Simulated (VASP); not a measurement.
Write the native input for VASP 6.6.1 that does the following.

* Task: single point
* Functional: PBE
* Potentials or basis: VASP PAW PBE potentials, release 64 (Pa, Te)
* Cutoff: 520 eV
* k mesh: 8 × 8 × 8
* Occupations: gaussian, width 0.05 eV
* Spin: collinear spin
* Starting moments: [1.69, -0.04] μB
* Hubbard terms: Pa f U = 3.0 eV
* Dipole correction: no
* Further INCAR settings: ALGO = Normal; EDIFF = 1e-06; NBANDS = 20

The structure of PaTe lies in POSCAR:

```
PaTe
1.0
    3.8522871589      0.0000000000      0.0000000000
    0.0000000000      3.8522871589      0.0000000000
    0.0000000000      0.0000000000      3.8522871589
Pa Te
1 1
Direct
    0.0000000000      0.0000000000      0.0000000000
    0.5000000000      0.5000000000      0.5000000000
```

The input as run:

INCAR

```
  ALGO = Normal
  EDIFF = 1E-6
  ENCUT = 520
  GGA = PE
  ISIF = 2
  ISMEAR = 0
  ISPIN = 2
  LASPH = True
  LCHARG = False
  LDAU = True
  LDAUJ = 0 0
  LDAUL = 3 -1
  LDAUPRINT = 1
  LDAUTYPE = 2
  LDAUU = 3 0
  LMAXMIX = 6
  LORBIT = 11
  LREAL = False
  LWAVE = False
  MAGMOM = 1.69 -0.04
  NBANDS = 20
  NELM = 150
  PREC = Accurate
  SIGMA = 0.05
```

KPOINTS

```
k-points
0
Gamma
  8 8 8
```

Potentials or basis: VASP PAW PBE potentials, release 64 (Pa, Te).

The run is started by

```console
$ cat potpaw_PBE.64/Pa/POTCAR potpaw_PBE.64/Te/POTCAR > POTCAR
$ mpirun -np 1 vasp_std > vasp.out
```

It gave:

```yaml
Pressure: -4.8 GPa
Net_moment: 1.42 μB per cell
Site_moments: Pa +1.22; Te -0.04 μB
Valence_electrons_inside_the_program's_atomic_spheres: Pa 10.40; Te 3.43
```

Caveat: the cell stands under tension; the U is typed as a test and isn't derived for this compound.

Wall time 87 s on 1 thread of Intel(R) Xeon(R) Platinum 8259CL CPU @ 2.50GHz (Skylake/Cascade Lake), with other jobs on the host, peak memory 0.24 GiB.
